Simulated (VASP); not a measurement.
LiH:

```
Li H
1.0
     0.00000    2.14242    2.14242
     2.14242    0.00000    2.14242
     2.14242    2.14242    0.00000
Li H
1 1
Direct
  0.75000 0.75000 0.75000
  0.50000 0.50000 0.50000
```

Base run:

- Program: VASP 6.6.1
- Functional: HSE06
- Potentials or basis: VASP PAW PBE potentials, release 64 (Li_sv, H)
- Cutoff: 520 eV
- k mesh: 8 × 8 × 8
- Occupations: gaussian, width 0.02 eV
- Spin: no spin polarisation

Its results: band gap on the k mesh 5.25 eV (least direct gap 6.43 eV).

**Question.** The run is repeated on the same cell with these changes: functional from HSE06 to PBEsol; k mesh from 8 × 8 × 8 to 10 × 10 × 10. What comes out?

**Answer.** Band gap on the k mesh 4.03 eV (least direct gap 5.08 eV).

Several settings changed at once.

A k mesh can miss the band edges.

Time and hardware: of two timed runs behind this (inputs of 2 atoms), the shorter needed 9.3 s of wall time and the longer 4.7 min, on one MPI rank of Intel Xeon Platinum 8375C (Ice Lake). The hosts were shared with other jobs.
